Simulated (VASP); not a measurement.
Zn2CdTe3, 12 atoms in the cell. It takes space group P3m1 (No. 156, trigonal). Conventional cell: a = 4.458 Å, b = 4.458 Å, c = 22.112 Å, α = 90.00°, β = 90.00°, γ = 120.00°. Zn (site symmetry 3m) has 4 Te at 2.68 to 2.71 Å within 3.5 Å. Zn (site symmetry 3m) has 4 Te at 2.68 to 2.71 Å within 3.5 Å. Zn (site symmetry 3m) has 4 Te at 2.68 to 2.71 Å within 3.5 Å. Within 3.5 Å of Zn (site symmetry 3m) lie 4 Te at 2.69 to 2.71 Å. Cd (site symmetry 3m) has 4 Te at 2.81 to 2.85 Å within 3.7 Å. Within 3.7 Å of Cd (site symmetry 3m) lie 4 Te at 2.81 to 2.85 Å. Te (site symmetry 3m) has 4 Zn at 2.68 to 2.71 Å within 3.5 Å. Within 3.6 Å of Te (site symmetry 3m) lie 3 Zn at 2.71 Å and 1 Cd at 2.85 Å. 

| Quantity | Value |
| --- | --- |
| Program | VASP 6.6.1 |
| Task | single point |
| Functional | PBE |
| Potentials or basis | VASP PAW PBE potentials, release 64 (Zn, Cd, Te) |
| Cutoff | 520 eV |
| k mesh | 6 × 6 × 2 |
| Occupations | gaussian, width 0.02 eV |
| Spin | no spin polarisation |
| Dipole correction | no |
| Further INCAR settings | ALGO = Normal; EDIFF = 1e-06; NBANDS = 66 |

Potentials or basis: VASP PAW PBE potentials, release 64 (Zn, Cd, Te).

The run is started by

```console
$ cat potpaw_PBE.64/Zn/POTCAR potpaw_PBE.64/Cd/POTCAR potpaw_PBE.64/Te/POTCAR > POTCAR
$ mpirun -np 1 vasp_std > vasp.out
```

Hardware: 1 thread of Intel(R) Xeon(R) 6975P-C (Granite Rapids), on a shared host.

Task: Estimate the wall time of this run.

Result: It took 3.5 min on 1 thread of Intel(R) Xeon(R) 6975P-C (Granite Rapids), on a shared host, peak memory 0.68 GiB. Counts: scf iterations 16, k points 14.
